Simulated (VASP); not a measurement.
Wanted: the native input for a VASP 6.6.1 run.

| Item | Value |
| --- | --- |
| Task | single point |
| Functional | PBEsol |
| Potentials or basis | VASP PAW PBE potentials, release 64 (Zn, Se) |
| Cutoff | 520 eV |
| k mesh | 2 × 2 × 2, shifted |
| Occupations | fermi-dirac, width 0.02 eV |
| Spin | no spin polarisation |
| Dipole correction | no |
| Further INCAR settings | LREAL = Auto; ALGO = Normal; EDIFF = 1e-06; NBANDS = 86 |

The structure of ZnSe lies in POSCAR:

```
ZnSe
1.0
   -5.6676000000     -5.6676000000      0.0000000000
    0.0000000000     -5.6676000000      5.6676000000
   -5.6676000000      0.0000000000      5.6676000000
Zn Se
8 8
Direct
    0.5005065636     -0.0100832804      0.0087822006
    0.0018530771      0.0080938140     -0.0133882949
    0.5046265615      0.4927015844     -0.0098811666
    0.0082530524      0.4978876420     -0.0008536241
    0.4998683746     -0.0001711483      0.5038750088
    0.0043671042     -0.0036768650      0.4973433199
    0.5092013374      0.4994381220      0.5022276625
    0.0080124744      0.5026998200      0.5000447279
    0.3700046757      0.3742150999      0.3854494848
    0.8841248500      0.3782558755      0.3689720517
    0.3744150963      0.8729890959      0.3747840356
    0.8686673371      0.8769535606      0.3817765897
    0.3716656962      0.3747714200      0.8671480874
    0.8734046157      0.3801863223      0.8705444986
    0.3691088821      0.8700593726      0.8868615463
    0.8791103818      0.8758647399      0.8759136142
```

This cell differs from its parent crystal: dynamics (nvt langevin) at 200 K, volume x 1.0, from the last frame before.

The input as run:

INCAR

```
SYSTEM = ZnSe
ALGO = Normal
EDIFF = 1E-6
ENCUT = 520
GGA = PS
ISIF = 2
ISMEAR = -1
LASPH = .TRUE.
LCHARG = .TRUE.
LELF = .TRUE.
LREAL = Auto
LVHAR = .TRUE.
LWAVE = .FALSE.
NBANDS = 86
NELM = 100
PREC = Accurate
SIGMA = 0.02
```

KPOINTS

```
Automatic mesh
0
Gamma
  2 2 2
  0.5 0.5 0.5
```

Potentials or basis: VASP PAW PBE potentials, release 64 (Zn, Se).

Command:

```sh
$ cat potpaw_PBE.64/Zn/POTCAR potpaw_PBE.64/Se/POTCAR > POTCAR
$ mpirun -np 1 vasp_std > vasp.out
```

It gave:

```
Pressure               : -0.7 GPa
Largest force          : 0.840 eV/Å
Band gap on the k mesh : 2.27 eV
```

Caveat: the atoms stand as in a frame of molecular dynamics; the PAW data sets were made with another functional, which shifts forces and pressure a little; a shifted mesh leaves out Γ, where band edges can lie.

Wall time 14 min on 1 thread of Intel(R) Xeon(R) 6975P-C (Granite Rapids), with other jobs on the host, peak memory 0.64 GiB.
